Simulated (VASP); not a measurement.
# NbTe2 in VASP: single point with PBE+D3(BJ)+U

Aim: the single point of NbTe2 with PBE+D3(BJ)+U.

All numbers are computed with VASP 6.6.1; they aren't measurements. Logs are shortened: lines on timing, memory, paths and dates and some standing lists are left out, and cuts for length are marked.

### 1 The cell of the first run

The cell holds a slab with vacuum, 3 atoms: a = 3.630 Å, b = 3.630 Å, c = 24.929 Å, α = 90.00°, β = 90.00°, γ = 120.00°.

### 2 Single point, PBE+D3(BJ)+U

INCAR reads:

```
ALGO = Normal
DIPOL = 0.5 0.5 0.255
EDIFF = 1E-6
ENCUT = 400
GGA = PE
GGA_COMPAT = F
IDIPOL = 3
ISIF = 2
ISMEAR = 1
IVDW = 12
LASPH = T
LCHARG = F
LDAU = T
LDAUJ = 0 0
LDAUL = 2 -1
LDAUPRINT = 1
LDAUTYPE = 2
LDAUU = 4 0
LDIPOL = T
LMAXMIX = 4
LREAL = F
LWAVE = F
NBANDS = 20
NELM = 200
NELMDL = -8
PREC = Accurate
SIGMA = 0.1
```

KPOINTS reads:

```
k-points
0
Gamma
  9 9 1
```

POSCAR reads:

```
NbTe2
1.0
    3.6300251293      0.0000000000      0.0000000000
   -1.8150125647      3.1436939783      0.0000000000
    0.0000000000      0.0000000000     24.9285223362
Nb Te
1 2
Direct
    0.0000000000      0.0000000000      0.2550143365
    0.3333333333      0.6666666667      0.3295125582
    0.3333333333      0.6666666667      0.1805161148
```

Potentials or basis: VASP PAW PBE potentials, release 64 (Nb_sv, Te).

Command:

```console
> cat potpaw_PBE.64/Nb_sv/POTCAR potpaw_PBE.64/Te/POTCAR > POTCAR
> mpirun -np 1 vasp_std > vasp.out
```

OUTCAR:

```text
EDIFF = 1E-6
   ENCUT = 400
   GGA = PE
   ISIF = 2
   ISMEAR = 1
   IVDW = 12
   LASPH = T
   LREAL = F
   NELM = 200
   NELMDL = -8
   PREC = Accurate
 IVDW          = 12

 ion  position               nearest neighbor table
   1  0.000  0.000  0.255-   3 2.80   2 2.80   3 2.80   2 2.80   3 2.80   2 2.80
   2  0.333  0.667  0.330-   1 2.80   1 2.80   1 2.80
   3  0.333  0.667  0.181-   1 2.80   1 2.80   1 2.80

  LATTYP: Found a hexagonal cell.
 ALAT       =     3.6300251293
 C/A-ratio  =     6.8673139850

  Lattice vectors:

 A1 = (   3.6300251293,   0.0000000000,   0.0000000000)
 A2 = (  -1.8150125647,   3.1436939783,   0.0000000000)
 A3 = (   0.0000000000,   0.0000000000,  24.9285223362)

Analysis of symmetry for initial positions (statically):
=====================================================================
 Subroutine PRICEL returns:
 Original cell was already a primitive cell.

 Routine SETGRP: Setting up the symmetry group for a
 hexagonal supercell.

 Subroutine GETGRP returns: Found 12 space group operations
 (whereof  6 operations were pure point group operations)
 out of a pool of 24 trial point group operations.

The static configuration has the point symmetry C_3v.
 The point group associated with its full space group is D_3h.

Analysis of symmetry for dynamics (positions and initial velocities):
=====================================================================
 Subroutine PRICEL returns:
 Original cell was already a primitive cell.

 Routine SETGRP: Setting up the symmetry group for a
 hexagonal supercell.

 Subroutine GETGRP returns: Found 12 space group operations
 (whereof  6 operations were pure point group operations)
 out of a pool of 24 trial point group operations.

The dynamic configuration has the point symmetry C_3v.
 The point group associated with its full space group is D_3h.

 Subroutine INISYM returns: Found 12 space group operations
 (whereof  6 operations are pure point group operations),
 and found     1 'primitive' translations

----------------------------------------------------------------------------------------

                                     Primitive cell

  volume of cell :     284.4765

  direct lattice vectors                    reciprocal lattice vectors
     3.630025129  0.000000000  0.000000000     0.275480187  0.159048560  0.000000000
    -1.815012565  3.143693978  0.000000000     0.000000000  0.318097120  0.000000000
     0.000000000  0.000000000 24.928522336     0.000000000  0.000000000  0.040114692

  length of vectors
     3.630025129  3.630025129 24.928522336     0.318097120  0.318097120  0.040114692

  position of ions in fractional coordinates (direct lattice)
     0.000000000  0.000000000  0.255014336
     0.333333333  0.666666667  0.329512558
     0.333333333  0.666666667  0.180516115

  ion indices of the primitive-cell ions
   primitive index   ion index
                 1           1
                 2           2
                 3           3

----------------------------------------------------------------------------------------

 KPOINTS: k-points

Automatic generation of k-mesh.
 Grid dimensions read from file:
 generate k-points for:    9    9    1

 Generating k-lattice:

  Cartesian coordinates                     Fractional coordinates (reciprocal lattice)
     0.030608910  0.017672062  0.000000000     0.111111111 -0.000000000  0.000000000
     0.000000000  0.035344124  0.000000000     0.000000000  0.111111111  0.000000000
     0.000000000  0.000000000  0.040114692     0.000000000  0.000000000  1.000000000

[... 37 lines left out ...]
   ISPIN  =      1    spin polarized calculation?
   LNONCOLLINEAR =      F non collinear calculations
   LSORBIT =      F    spin-orbit coupling
   LASPH  =      T    aspherical Exc in radial PAW
   ENCUT  =  400.0 eV  29.40 Ry    5.42 a.u.   5.92  5.92 40.65*2*pi/ulx,y,z
   NELM   =    200;   NELMIN=  2; NELMDL= -8     # of ELM steps
   EDIFF  = 0.1E-05   stopping-criterion for ELM
   LREAL  =      F    real-space projection
   EDIFFG = 0.1E-04   stopping-criterion for IOM
   NSW    =      0    number of steps for IOM
   IBRION =     -1    ionic relax: 0-MD 1-quasi-New 2-CG
   NFREE  =      0    steps in history (QN), initial steepest desc. (CG)
   ISIF   =      2    stress and relaxation
   ISYM   =      2    0-nonsym 1-usesym 2-fastsym
   POTIM  = 0.5000    time-step for ionic-motion
   TEBEG  =    0.0;   TEEND  =   0.0 temperature during run
   PSTRESS=    0.0 pullay stress
   NELECT =      25.0000    total number of electrons
   NUPDOWN=      -1.0000    fix difference up-down
   EMIN   =  10.00;   EMAX   =-10.00  energy-range for DOS
   EFERMI =   0.00;   METHOD = LEGACY
   ISMEAR =     1;   SIGMA  =   0.10  broadening in eV -4-tet -1-fermi 0-gaus
   EFERMI_NEDOS =   21; number of points for ismear=-14 and -15
   IALGO  =     38    algorithm
   IMIX   =      4    mixing-type and parameters
     AMIX     =   0.40;   BMIX     =  1.00
     AMIX_MAG =   1.60;   BMIX_MAG =  1.00
  volume/ion in A,a.u.               =      94.83       639.91
  Fermi-wavevector in a.u.,A,eV,Ry     =   0.727846  1.375429  7.207815  0.529759
  Thomas-Fermi vector in A             =   1.819171
   LORBIT       =      0    0 simple, 1 ext, 2 COOP (PROOUT), +10 PAW based schemes
 LDA+U is selected, type is set to LDAUTYPE =  2
   angular momentum for each species LDAUL =     2   -1
   U (eV)           for each species LDAUU =   4.0  0.0
   J (eV)           for each species LDAUJ =   0.0  0.0
   GGA     = PE    functional components
   LHFCALC =     F    Hartree Fock is set to
   AEXX    =    0.0000 exact exchange contribution
   IVDW    =    12    specifies the selected vdW correction
   LEPSILON=     F    determine dielectric tensor
   LRPA    =     F    only Hartree local field effects (RPA)
 non-spin polarized calculation
 Methfessel and Paxton  Order N= 1 SIGMA  =   0.10
  energy-cutoff  :      400.00
  volume of cell :      284.48
 maximum number of plane-waves:      5200
 NGX is ok and might be reduce to    24
   NGX = 11   NGY = 11   NGZ = 81

 dipolmoment           0.000000      0.000000     -0.000072 electrons x Angstroem

atom =   1  type =  1  l = 2

 onsite density matrix

spin component  1

  0.1951 -0.0000  0.0000 -0.0000 -0.0000
 -0.0000  0.2622  0.0000 -0.0000 -0.0000
  0.0000  0.0000  0.1652  0.0000 -0.0000
 -0.0000 -0.0000  0.0000  0.2622 -0.0000
 -0.0000 -0.0000 -0.0000 -0.0000  0.1951

spin component  2

  0.1951 -0.0000  0.0000 -0.0000 -0.0000
 -0.0000  0.2622  0.0000 -0.0000 -0.0000
  0.0000  0.0000  0.1652  0.0000 -0.0000
 -0.0000 -0.0000  0.0000  0.2622 -0.0000
 -0.0000 -0.0000 -0.0000 -0.0000  0.1951

 occupancies and eigenvectors

  o =  0.1652  v = -0.0000 -0.0000  1.0000 -0.0000  0.0000  0.0000  0.0000  0.0000  0.0000  0.0000      0.0000  0.0000  0.0000  0.0000  0.0000  0.0000  0.0000  0.0000  0.0000  0.0000
  o =  0.1652  v =  0.0000  0.0000  0.0000  0.0000  0.0000 -0.0000 -0.0000  1.0000 -0.0000  0.0000      0.0000  0.0000  0.0000  0.0000  0.0000  0.0000  0.0000  0.0000  0.0000  0.0000
  o =  0.1951  v =  0.9999  0.0000  0.0000 -0.0000  0.0160  0.0000  0.0000  0.0000  0.0000  0.0000      0.0000  0.0000  0.0000  0.0000  0.0000  0.0000  0.0000  0.0000  0.0000  0.0000
  o =  0.1951  v =  0.0000  0.0000  0.0000  0.0000  0.0000  0.9999  0.0000  0.0000 -0.0000  0.0160      0.0000  0.0000  0.0000  0.0000  0.0000  0.0000  0.0000  0.0000  0.0000  0.0000
  o =  0.1951  v =  0.0000  0.0000  0.0000  0.0000  0.0000 -0.0160  0.0000 -0.0000 -0.0000  0.9999      0.0000  0.0000  0.0000  0.0000  0.0000  0.0000  0.0000  0.0000  0.0000  0.0000
  o =  0.1951  v = -0.0160  0.0000 -0.0000 -0.0000  0.9999  0.0000  0.0000  0.0000  0.0000  0.0000      0.0000  0.0000  0.0000  0.0000  0.0000  0.0000  0.0000  0.0000  0.0000  0.0000
  o =  0.2622  v = -0.0000  0.9233 -0.0000  0.3841 -0.0000  0.0000  0.0000  0.0000  0.0000  0.0000      0.0000  0.0000  0.0000  0.0000  0.0000  0.0000  0.0000  0.0000  0.0000  0.0000
  o =  0.2622  v =  0.0000  0.0000  0.0000  0.0000  0.0000 -0.0000  0.9233 -0.0000  0.3841 -0.0000      0.0000  0.0000  0.0000  0.0000  0.0000  0.0000  0.0000  0.0000  0.0000  0.0000
  o =  0.2622  v =  0.0000  0.0000  0.0000  0.0000  0.0000 -0.0000 -0.3841 -0.0000  0.9233  0.0000      0.0000  0.0000  0.0000  0.0000  0.0000  0.0000  0.0000  0.0000  0.0000  0.0000
  o =  0.2622  v = -0.0000 -0.3841 -0.0000  0.9233  0.0000  0.0000  0.0000  0.0000  0.0000  0.0000      0.0000  0.0000  0.0000  0.0000  0.0000  0.0000  0.0000  0.0000  0.0000  0.0000

 number of electron      25.0000001 magnetization

 dipolmoment           0.000000      0.000000      0.000001 electrons x Angstroem

 Free energy of the ion-electron system (eV)
  ---------------------------------------------------
  ext. energy  EPLUGINS =         0.00000000
  ---------------------------------------------------
  free energy    TOTEN  =       -14.21999801 eV

  energy without entropy =      -14.21761872  energy(sigma->0) =      -14.21920491

 E-fermi :  -1.3029     XC(G=0):  -3.3192

 val. band max:       -1.3369097931   @ k =   0.3333   0.1111   0.0000
 cond. band min:      -1.2530260931   @ k =   0.4444   0.1111   0.0000
 fundamental gap:      0.0838837000
 Fermi energy:        -1.3028945686

 k-point     1 :       0.0000    0.0000    0.0000
  band No.  band energies     occupation
      1     -57.2195      2.00000
      2     -33.2347      2.00000
      3     -33.1999      2.00000
      4     -33.1999      2.00000
      5     -13.6328      2.00000
      6     -12.7183      2.00000
[... 265 lines left out ...]
     19       3.8140      0.00000
     20       5.8655      0.00000

------------------------ aborting loop because EDIFF is reached ----------------------------------------

 vacuum level on the upper side and lower side of the slab       (xc-potential included)        -0.010        -0.010

 Edisp (eV)   -1.16811

 E8    (eV) :    -0.5752

  FORCE on cell =-STRESS in cart. coord.  units (eV):
  Direction    XX          YY          ZZ          XY          YZ          ZX
  --------------------------------------------------------------------------------------
  -------------------------------------------------------------------------------------
  Total       1.11980     1.11980     0.75388    -0.00000     0.00000     0.00000
  in kB       6.30676     6.30676     4.24585    -0.00000     0.00000     0.00000
  external pressure =        5.62 kB  Pullay stress =        0.00 kB

 VOLUME and BASIS-vectors are now :
 -----------------------------------------------------------------------------
  energy-cutoff  :      400.00
  volume of cell :      284.48
      direct lattice vectors                 reciprocal lattice vectors
     3.630025129  0.000000000  0.000000000     0.275480187  0.159048560  0.000000000
    -1.815012565  3.143693978  0.000000000     0.000000000  0.318097120  0.000000000
     0.000000000  0.000000000 24.928522336     0.000000000  0.000000000  0.040114692

 POSITION                                       TOTAL-FORCE (eV/Angst)
 -----------------------------------------------------------------------------------
      0.00000      0.00000      6.35713        -0.000000      0.000000     -0.000000
     -0.00000      2.09580      8.21426         0.000000     -0.000000      0.233380
     -0.00000      2.09580      4.50000         0.000000     -0.000000     -0.233380
 -----------------------------------------------------------------------------------
    total drift:                                0.000001     -0.000000      0.000046

  FREE ENERGIE OF THE ION-ELECTRON SYSTEM (eV)
  ---------------------------------------------------
  free  energy   TOTEN  =       -15.3881108746 eV

  energy  without entropy=      -15.3857315819  energy(sigma->0) =      -15.38731778

 vacuum level on the upper side and lower side of the slab         3.461         3.462
```

It took 2 min on 1 thread of Intel Xeon (Emerald Rapids), shared host; peak memory 0.31 GiB.

Results:

```
Free energy                : -15.3881 eV
Largest force              : 0.233 eV/Å
Band gap on the k mesh     : zero (an odd number of electrons rules out a gap without spin polarisation)
Dispersion energy per atom : -0.389 eV
```

Forces on the atoms (eV/Å):
```
Nb   0.000  0.000  0.000
Te   0.000  0.000  0.233
Te   0.000  0.000 -0.233
```

Levels at points of the mesh, in eV from the Fermi level:
| k point | band 8 | band 9 | band 10 | band 11 | band 12 | band 13 | band 14 | band 15 | band 16 | band 17 |
| --- | --- | --- | --- | --- | --- | --- | --- | --- | --- | --- |
| (0.00, 0.00, 0.00) | -1.73 | -1.23 | -1.23 | -0.44 | -0.44 | 0.21 | 2.99 | 2.99 | 3.29 | 3.29 |

Eigenvalues of the final occupation matrices:
```tsv
site	spin	trace	eigenvalues
site 1 d	1	1.08	0.17 0.20 0.20 0.26 0.26
site 1 d	2	1.08	0.17 0.20 0.20 0.26 0.26
```

Caveat: spin-orbit coupling is left out, which moves the levels of the heavy elements; an odd number of electrons without spin polarisation forces a metal; a magnetic or distorted state may lie lower; U without spin polarisation on a metal has little footing; the U is typed as a test and isn't derived for this compound.

The gap in the log of VASP goes by the Fermi energy; the results here count the filled bands.